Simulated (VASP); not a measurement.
SnO2: single point with PBE

Crystal: SnO2.

```xyz
6
Lattice="-2.0263 2.0263 5.1807 2.0263 -2.0263 5.1807 2.0263 2.0263 -5.1807" Properties=species:S:1:pos:R:3 pbc="T T T"
Sn    0.0000    2.0263    2.5903
Sn    0.0000    0.0000    0.0000
O     0.0000   -0.5867    8.8509
O     0.0000    2.0263    4.6875
O     0.0000    0.0000    2.0972
O     0.0000    2.0263    0.4932
```

This cell differs from its parent crystal: atom 3 (O) moved by -0.587 Å along [0 1 0] and +0.587 Å along [0 0 1].

* Program: VASP 6.6.1
* Task: single point
* Functional: PBE
* Potentials or basis: VASP PAW PBE potentials, release 64 (Sn_d, O)
* Cutoff: 520 eV
* k mesh: 10 × 10 × 10
* Occupations: gaussian, width 0.05 eV
* Spin: no spin polarisation
* Dipole correction: no
* Further INCAR settings: ALGO = Normal; EDIFF = 1e-06; NBANDS = 35

```json
{
 "Pressure": "20.2 GPa",
 "Largest force": "19.719 eV/Å",
 "Band gap on the k mesh": "0.56 eV (least direct gap 1.13 eV)"
}
```

Forces in eV/Å, atoms in the order of the input:
```
Sn    0.000  -1.107   1.865
Sn    0.000   5.738  14.421
O     0.000  -4.348 -19.234
O     0.000   1.154   0.766
O     0.000  -0.665   0.259
O     0.000  -0.771   1.923
```

Stress tensor (GPa, compression positive):
```
 7.70  0.00  0.00
 0.00  9.86 19.10
 0.00 19.10 43.10
```

Levels at points of the mesh, in eV from the valence-band top:
| k point | band 24 | band 25 | band 26 | band 27 | band 28 | band 29 |
| --- | --- | --- | --- | --- | --- | --- |
| (0.00, 0.00, 0.00) | -1.06 | -0.61 | -0.57 | 0.56 | 5.10 | 7.16 |
| (0.50, 0.00, 0.00) | -1.07 | -0.89 | -0.79 | 3.35 | 6.13 | 6.29 |
| (0.00, 0.50, 0.00) | -1.17 | -0.51 | -0.26 | 2.37 | 5.16 | 5.46 |
| (0.00, 0.50, 0.50) | -0.94 | -0.89 | -0.76 | 3.53 | 5.91 | 6.00 |
| (0.50, 0.50, 0.00) | -1.04 | -0.52 | -0.24 | 3.98 | 4.60 | 6.78 |
| (0.50, 0.50, 0.50) | -1.40 | -0.72 | -0.67 | 2.70 | 4.71 | 6.61 |

Wall time 25 min on 1 thread of Intel(R) Xeon(R) Platinum 8488C (Sapphire Rapids) (shared host), peak memory 0.79 GiB.

Caveat: the cell differs from its parent crystal (atom 3 (O) moved by -0.587 Å along [0 1 0] and +0.587 Å along [0 0 1]); the stress differs along the axes, from 8 to 43 GPa; semilocal functionals underestimate gaps, and a narrow one can read as zero; spin-orbit coupling is left out, which moves the levels of the heavy elements; forces of over 1 eV/Å act on the atoms, so gaps and moduli don't describe the material at rest. A k mesh can miss the band edges.
